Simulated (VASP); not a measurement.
A run of VASP 6.6.1 is set up as follows.

Contents of INCAR:

```
ALGO = Normal
EDIFF = 1E-6
ENCUT = 500
GGA = PE
GGA_COMPAT = False
ISIF = 2
ISMEAR = 0
LASPH = True
LCHARG = True
LELF = True
LREAL = False
LVHAR = True
LWAVE = False
NBANDS = 31
NELM = 120
PREC = Accurate
SIGMA = 0.1
```

File KPOINTS:

```
k-points
0
Gamma
  4 4 2
```

POSCAR

```
SnTeS4
1.0
    3.9202836467      0.0000000000      0.0000000000
    0.0000000000      3.9202836467      0.0000000000
    0.0000000000      0.0000000000      8.3359562977
Sn Te S
1 1 4
Direct
    0.0000000000      0.0000000000      0.3177777353
    0.5000000000      0.5000000000      0.6884402128
    0.5000000000      0.5000000000      0.3302521557
    0.0000000000      0.0000000000      0.6547126441
    0.5000000000      0.5000000000      0.0066990038
    0.0000000000      0.0000000000      0.0021172183
```

Potentials or basis: VASP PAW PBE potentials, release 64 (Sn_d, Te, S).

Launch:

```console
$ cat potpaw_PBE.64/Sn_d/POTCAR potpaw_PBE.64/Te/POTCAR potpaw_PBE.64/S/POTCAR > POTCAR
$ mpirun -np 1 vasp_std > vasp.out
```

Q: Predict the band gap on the k mesh.

A: Zero (bands 22 and 23 overlap by 3.43 eV).

Q: What does it give for the pressure?

A: 2.6 GPa.

Q: What does it give for the largest force?

A: 1.695 eV/Å.

Stress tensor (GPa, compression positive):
```
1.66 0.00 0.00
0.00 1.66 0.00
0.00 0.00 4.61
```

Caveat: the k points lie up to 0.40 Å⁻¹ apart, too coarse for converged energies and pressures of a metal; spin-orbit coupling is left out, which moves the levels of the heavy elements; forces of over 1 eV/Å act on the atoms, so gaps and moduli don't describe the material at rest.

Cost: the PBE single point behind this (6 atoms in its input) took 43 s of wall time on one MPI rank of Intel Xeon (Emerald Rapids). The host was shared with other jobs, which can slow a run.
